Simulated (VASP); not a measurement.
# Ga (Cmce) in VASP: further runs

Ga is run at these levels: PBE; tasks: single point.

Everything below comes from runs of VASP 6.6.1. Logs are shortened: lines on timing, memory, paths and dates and some standing lists are left out, and cuts for length are marked.

**1. The cell of the first run**

Symmetry: Cmce, No. 64, orthorhombic system. Conventional cell: a = 4.419 Å, b = 7.489 Å, c = 4.424 Å, α = 90.00°, β = 90.00°, γ = 90.00°. Ga (site symmetry m) has 7 Ga at 2.39 to 2.74 Å within 3.2 Å.

**2. Single point, PBE (18.30 Å³/atom)**

File INCAR:

```
SYSTEM = Ga
PREC = Accurate
ENCUT = 520
EDIFF = 1E-6
ISMEAR = -1
SIGMA = 0.05
LREAL = .FALSE.
LASPH = .TRUE.
NELM = 60
ALGO = Normal
ISIF = 2
LWAVE = .FALSE.
LCHARG = .FALSE.
GGA = PE
NBANDS = 34
```

File KPOINTS:

```
Automatic mesh
0
G
  9 9 8
  0 0 0
```

File POSCAR:

```
Ga
1.0
    2.2093095303     -3.7443699420      0.0000000000
    2.2093095303      3.7443699420      0.0000000000
    0.0000000000      0.0000000000      4.4244965772
Ga
4
Direct
    0.1525000000      0.8475000000      0.0785000000
    0.6525000000      0.3475000000      0.4215000000
    0.8475000000      0.1525000000      0.9215000000
    0.3475000000      0.6525000000      0.5785000000
```

Potentials or basis: VASP PAW PBE potentials, release 64 (Ga_d).

Run with:

```
$ cat potpaw_PBE.64/Ga_d/POTCAR > POTCAR
$ mpirun -np 1 vasp_std > vasp.out
```

OUTCAR:

```text
SYSTEM = Ga
   PREC = Accurate
   ENCUT = 520
   EDIFF = 1E-6
   ISMEAR = -1
   LREAL = .FALSE.
   LASPH = .TRUE.
   NELM = 60
   ISIF = 2
   GGA = PE

 ion  position               nearest neighbor table
   1  0.153  0.847  0.078-   3 2.39   4 2.65   4 2.65   2 2.68   2 2.68   3 2.74   3 2.74
   2  0.653  0.347  0.422-   4 2.39   3 2.65   3 2.65   1 2.68   1 2.68   4 2.74   4 2.74
   3  0.847  0.153  0.922-   1 2.39   2 2.65   2 2.65   4 2.68   4 2.68   1 2.74   1 2.74
   4  0.347  0.653  0.578-   2 2.39   1 2.65   1 2.65   3 2.68   3 2.68   2 2.74   2 2.74

  LATTYP: Found a base centered orthorhombic cell.
 ALAT       =     4.4186190606
 B/A-ratio  =     1.6948145521
 C/A-ratio  =     1.0013301705

  Lattice vectors:

 A1 = (   2.2093095303,  -3.7443699420,   0.0000000000)
 A2 = (   2.2093095303,   3.7443699420,   0.0000000000)
 A3 = (   0.0000000000,   0.0000000000,   4.4244965772)

Analysis of symmetry for initial positions (statically):
=====================================================================
 Subroutine PRICEL returns:
 Original cell was already a primitive cell.

 Routine SETGRP: Setting up the symmetry group for a
 base centered orthorhombic supercell.

 Subroutine GETGRP returns: Found  8 space group operations
 (whereof  4 operations were pure point group operations)
 out of a pool of  8 trial point group operations.

The static configuration has the point symmetry C_2h.
 The point group associated with its full space group is D_2h.

Analysis of symmetry for dynamics (positions and initial velocities):
=====================================================================
 Subroutine PRICEL returns:
 Original cell was already a primitive cell.

 Routine SETGRP: Setting up the symmetry group for a
 base centered orthorhombic supercell.

 Subroutine GETGRP returns: Found  8 space group operations
 (whereof  4 operations were pure point group operations)
 out of a pool of  8 trial point group operations.

The dynamic configuration has the point symmetry C_2h.
 The point group associated with its full space group is D_2h.

 Subroutine INISYM returns: Found  8 space group operations
 (whereof  4 operations are pure point group operations),
 and found     1 'primitive' translations

----------------------------------------------------------------------------------------

                                     Primitive cell

  volume of cell :      73.2030

  direct lattice vectors                    reciprocal lattice vectors
     2.209309530 -3.744369942  0.000000000     0.226315051 -0.133533814  0.000000000
     2.209309530  3.744369942  0.000000000     0.226315051  0.133533814  0.000000000
     0.000000000  0.000000000  4.424496577     0.000000000  0.000000000  0.226014414

  length of vectors
     4.347568845  4.347568845  4.424496577     0.262773252  0.262773252  0.226014414

  position of ions in fractional coordinates (direct lattice)
     0.152500000  0.847500000  0.078500000
     0.652500000  0.347500000  0.421500000
     0.847500000  0.152500000  0.921500000
     0.347500000  0.652500000  0.578500000

  ion indices of the primitive-cell ions
   primitive index   ion index
                 1           1
                 2           2
                 3           3
                 4           4

----------------------------------------------------------------------------------------

 KPOINTS: Automatic mesh

Automatic generation of k-mesh.
 Grid dimensions read from file:
 generate k-points for:    9    9    8

 Generating k-lattice:

  Cartesian coordinates                     Fractional coordinates (reciprocal lattice)
     0.025146117 -0.014837090  0.000000000     0.111111111 -0.000000000  0.000000000
     0.025146117  0.014837090  0.000000000    -0.000000000  0.111111111  0.000000000
     0.000000000  0.000000000  0.028251802     0.000000000  0.000000000  0.125000000

  Length of vectors
     0.029197028  0.029197028  0.028251802

  Shift w.r.t. Gamma in fractional coordinates (k-lattice)
     0.000000000  0.000000000  0.000000000

 Subroutine IBZKPT returns following result:
 ===========================================

 Found    125 irreducible k-points:

 Following reciprocal coordinates:
            Coordinates               Weight
  0.000000  0.000000  0.000000      1.000000
  0.111111  0.000000  0.000000      4.000000
  0.222222  0.000000  0.000000      4.000000
  0.333333  0.000000  0.000000      4.000000
  0.444444  0.000000  0.000000      4.000000
  0.111111  0.111111  0.000000      2.000000
[... 16 lines left out ...]
 -0.333333  0.333333  0.000000      2.000000
  0.444444  0.444444  0.000000      2.000000
 [... further k-points ...]
   k-points           NKPTS =    125   k-points in BZ     NKDIM =    125   number of bands    NBANDS=     34
   number of dos      NEDOS =    301   number of ions     NIONS =      4
   total plane-waves  NPLWV =  36864
   dimension x,y,z NGX =    32 NGY =   32 NGZ =   36
   dimension x,y,z NGXF=    64 NGYF=   64 NGZF=   72
   ions per type =               4
   NGX,Y,Z   is equivalent  to a cutoff of  12.24, 12.24, 13.53 a.u.
   NGXF,Y,Z  is equivalent  to a cutoff of  24.47, 24.47, 27.05 a.u.
 SYSTEM =  Ga
   PREC   = accura    normal or accurate (medium, high low for compatibility)
   ISTART =      0    job   : 0-new  1-cont  2-samecut
   ICHARG =      2    charge: 1-file 2-atom 10-const
   ISPIN  =      1    spin polarized calculation?
   LNONCOLLINEAR =      F non collinear calculations
   LSORBIT =      F    spin-orbit coupling
   LASPH  =      T    aspherical Exc in radial PAW
   ENCUT  =  520.0 eV  38.22 Ry    6.18 a.u.   8.08  8.08  8.23*2*pi/ulx,y,z
   NELM   =     60;   NELMIN=  2; NELMDL= -5     # of ELM steps
   EDIFF  = 0.1E-05   stopping-criterion for ELM
   LREAL  =      F    real-space projection
   EDIFFG = 0.1E-04   stopping-criterion for IOM
   NSW    =      0    number of steps for IOM
   IBRION =     -1    ionic relax: 0-MD 1-quasi-New 2-CG
   NFREE  =      0    steps in history (QN), initial steepest desc. (CG)
   ISIF   =      2    stress and relaxation
   ISYM   =      2    0-nonsym 1-usesym 2-fastsym
   POTIM  = 0.5000    time-step for ionic-motion
   TEBEG  =    0.0;   TEEND  =   0.0 temperature during run
   PSTRESS=    0.0 pullay stress
   NELECT =      52.0000    total number of electrons
   NUPDOWN=      -1.0000    fix difference up-down
   EMIN   =  10.00;   EMAX   =-10.00  energy-range for DOS
   EFERMI =   0.00;   METHOD = LEGACY
   ISMEAR =    -1;   SIGMA  =   0.05  broadening in eV -4-tet -1-fermi 0-gaus
   EFERMI_NEDOS =   21; number of points for ismear=-14 and -15
   IALGO  =     38    algorithm
   IMIX   =      4    mixing-type and parameters
     AMIX     =   0.40;   BMIX     =  1.00
     AMIX_MAG =   1.60;   BMIX_MAG =  1.00
  volume/ion in A,a.u.               =      18.30       123.50
  Fermi-wavevector in a.u.,A,eV,Ry     =   1.460717  2.760356 29.030690  2.133695
  Thomas-Fermi vector in A             =   2.577134
   LORBIT       =      0    0 simple, 1 ext, 2 COOP (PROOUT), +10 PAW based schemes
   GGA     = PE    functional components
   LHFCALC =     F    Hartree Fock is set to
   AEXX    =    0.0000 exact exchange contribution
   IVDW    =     0    specifies the selected vdW correction
   LEPSILON=     F    determine dielectric tensor
   LRPA    =     F    only Hartree local field effects (RPA)
 non-spin polarized calculation
  energy-cutoff  :      520.00
  volume of cell :       73.20
 maximum number of plane-waves:      2000
   NGX = 17   NGY = 17   NGZ = 17

 number of electron      52.0000028 magnetization

 Free energy of the ion-electron system (eV)
  ---------------------------------------------------
  ext. energy  EPLUGINS =         0.00000000
  ---------------------------------------------------
  free energy    TOTEN  =       -11.44233499 eV

  energy without entropy =      -11.43507908  energy(sigma->0) =      -11.43870704

 E-fermi :   5.6576     XC(G=0): -10.9925

 val. band max:        5.6530085494   @ k =  -0.4444   0.3333   0.1250
 cond. band min:       5.6646976394   @ k =  -0.4444   0.2222   0.0000
 fundamental gap:      0.0116890899
 Fermi energy:         5.6576154817

 k-point     1 :       0.0000    0.0000    0.0000
  band No.  band energies     occupation
      1      -9.6174      2.00000
      2      -9.6073      2.00000
      3      -9.6040      2.00000
      4      -9.5736      2.00000
      5      -9.5135      2.00000
      6      -9.4813      2.00000
[... 26 lines left out ...]
     33      12.7901      0.00000
     34      13.2580      0.00000

 k-point     2 :       0.1111    0.0000    0.0000
  band No.  band energies     occupation
      1      -9.6157      2.00000
      2      -9.6113      2.00000
      3      -9.5997      2.00000
      4      -9.5802      2.00000
      5      -9.5030      2.00000
      6      -9.4790      2.00000
[... 26 lines left out ...]
     33      12.6454      0.00000
     34      13.5979      0.00000

 k-point     3 :       0.2222    0.0000    0.0000
  band No.  band energies     occupation
      1      -9.6196      2.00000
      2      -9.6024      2.00000
      3      -9.6007      2.00000
      4      -9.5871      2.00000
      5      -9.4963      2.00000
      6      -9.4617      2.00000
[... 26 lines left out ...]
     33      11.9955      0.00000
     34      13.1234      0.00000
[... 704 lines left out ...]
 k-point    23 :      -0.3333    0.3333    0.0000
  band No.  band energies     occupation
      1      -9.6907      2.00000
      2      -9.6336      2.00000
      3      -9.5745      2.00000
      4      -9.5583      2.00000
      5      -9.5281      2.00000
      6      -9.5262      2.00000
[... 26 lines left out ...]
     33      11.6937      0.00000
     34      13.4242      0.00000

 k-point    24 :       0.4444    0.4444    0.0000
  band No.  band energies     occupation
      1      -9.7173      2.00000
      2      -9.6125      2.00000
      3      -9.6124      2.00000
      4      -9.5650      2.00000
      5      -9.5511      2.00000
      6      -9.4631      2.00000
[... 26 lines left out ...]
     33      12.6308      0.00000
     34      13.8559      0.00000

 [... further k-points ...]

------------------------ aborting loop because EDIFF is reached ----------------------------------------

  FORCE on cell =-STRESS in cart. coord.  units (eV):
  Direction    XX          YY          ZZ          XY          YZ          ZX
  --------------------------------------------------------------------------------------
  -------------------------------------------------------------------------------------
  Total        2.5088558      4.2023455      2.6266961      0.0000000      0.0000000      0.0000000
  in kB       54.9107158     91.9757121     57.4898589      0.0000000      0.0000000      0.0000000
  external PRESSURE =      68.1254289 kB  Pullay stress =       0.0000000 kB

 VOLUME and BASIS-vectors are now :
 -----------------------------------------------------------------------------
  energy-cutoff  :      520.00
  volume of cell :       73.20
      direct lattice vectors                 reciprocal lattice vectors
     2.209309530 -3.744369942  0.000000000     0.226315051 -0.133533814  0.000000000
     2.209309530  3.744369942  0.000000000     0.226315051  0.133533814  0.000000000
     0.000000000  0.000000000  4.424496577     0.000000000  0.000000000  0.226014414

 POSITION                                       TOTAL-FORCE (eV/Angst)
 -----------------------------------------------------------------------------------
      2.20931      2.60234      0.34732         0.000000     -0.459005      0.139619
      2.20931     -1.14203      1.86493         0.000000     -0.459005     -0.139619
      2.20931     -2.60234      4.07717         0.000000      0.459005     -0.139619
      2.20931      1.14203      2.55957         0.000000      0.459005      0.139619
 -----------------------------------------------------------------------------------
    total drift:                               -0.000000     -0.000000     -0.000000

  FREE ENERGIE OF THE ION-ELECTRON SYSTEM (eV)
  ---------------------------------------------------
  free  energy   TOTEN  =       -11.4423349937 eV

  energy  without entropy=      -11.4350790787  energy(sigma->0) =      -11.43870704
```

It took 2.5 min on 1 thread of Intel Xeon 6975P-C (Granite Rapids), shared host; peak memory 0.33 GiB.

What came out:

- Free energy: -11.4423 eV
- Pressure: 6.8 GPa
- Largest force: 0.480 eV/Å
- Band gap on the k mesh: zero (bands 26 and 27 overlap by 1.28 eV)

Forces on the atoms (eV/Å):
```
Ga   0.000 -0.459  0.140
Ga   0.000 -0.459 -0.140
Ga   0.000  0.459 -0.140
Ga   0.000  0.459  0.140
```

Stress tensor (GPa, compression positive):
```
5.49 0.00 0.00
0.00 9.20 0.00
0.00 0.00 5.75
```

Caveat: the cell stands under pressure.

[end of part 1 of 2]

The gap in the log of VASP goes by the Fermi energy; the results here count the filled bands.